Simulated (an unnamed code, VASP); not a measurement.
One calculation of Cd3Se, two programs

POSCAR

```
Cd3Se
1.0
   -2.0272549161      2.0272549161      6.0462258831
    2.0272549161     -2.0272549161      6.0462258831
    2.0272549161      2.0272549161     -6.0462258831
Cd Se
3 1
Direct
    0.5000000000      0.5000000000      0.0000000000
    0.2500000000      0.7500000000      0.5000000000
    0.7500000000      0.2500000000      0.5000000000
    0.0000000000      0.0000000000      0.0000000000
```

The input INCAR.step1:

```
PREC = Accurate ; ENCUT = 520
ISMEAR = -1 ; SIGMA = 0.05
LREAL = False ; LASPH = True
NELM = 80 ; NBANDS = 29
GGA = PE ; ALGO = Normal
EDIFF = 1E-4 ; LWAVE = True
LCHARG = False
```

Contents of INCAR.step2:

```
PREC = Accurate ; ENCUT = 520
EDIFF = 1E-6 ; ISMEAR = -1
SIGMA = 0.05 ; LREAL = False
LASPH = True ; NELM = 80
ALGO = Normal ; ISIF = 2
LWAVE = False ; LCHARG = False
METAGGA = R2SCAN ; LMIXTAU = True
NBANDS = 29 ; ISTART = 1
```

KPOINTS

```
Automatic mesh
0
Gamma
  9 9 9
```

input.yaml

```yaml
crystal:
  lattice:
    - [-2.0272549161, 2.0272549161, 6.0462258831]
    - [2.0272549161, -2.0272549161, 6.0462258831]
    - [2.0272549161, 2.0272549161, -6.0462258831]
  atoms:
    - { symbol: Cd, position: [0.5, 0.5, 0.0] }
    - { symbol: Cd, position: [0.25, 0.75, 0.5] }
    - { symbol: Cd, position: [0.75, 0.25, 0.5] }
    - { symbol: Se, position: [0.0, 0.0, 0.0] }
hamiltonian:
  xc: r2scan
  pseudopotentials: { kind: paw }
kpoints:
  mp_grid: { grid: [9, 9, 9] }
scf:
  occupations: { method: fermi_dirac, width: 0.05 }
output:
  forces: true
  stress: true
  eigenvalues: true
  write_density: true
  write_potential: true
  elf: true
  volumetric_format: npy
```

Alike in both runs: task single point; functional r2SCAN; k mesh 9 × 9 × 9; occupations fermi-dirac, width 0.05 eV; no spin polarisation.

|  | VASP | unnamed code |
| --- | --- | --- |
| version | VASP 6.6.1 | unnamed code |
| potentials or method | VASP PAW PBE potentials, release 64 (Cd, Se) | unnamed-code PAW |
| plane-wave cutoff (eV) | 520 | 500 |
| valence electrons in the cell | 42 | 76 |

```csv
,VASP,unnamed code,unnamed code less VASP
gap on the k mesh at the Fermi level (eV),none,none,-
pressure (GPa),-1.2,-1.4,-0.25
"traceless stress, the component that is largest in VASP (GPa)",1.53,1.69,+0.163
```

VASP's potentials were made for PBE, not for r2SCAN. A gap of «none» marks a metal or a gap that the smearing closes. VASP's potentials hold 42 valence electrons a cell and the unnamed code's 76, so a difference there can come from the potentials and not from the codes.

Time and hardware:

- unnamed code: 35 s of wall time on 2 threads of an Arm Neoverse V1, started by `dft run input.yaml --threads 2 --pin off --max-ram 5632MiB --backend cpu --events-out ev --progress --plain --runs-dir out`.

Each run was timed once on a host shared with other jobs, which can slow it. A run may also have computed things that aren't shown. The unnamed code was a development build.
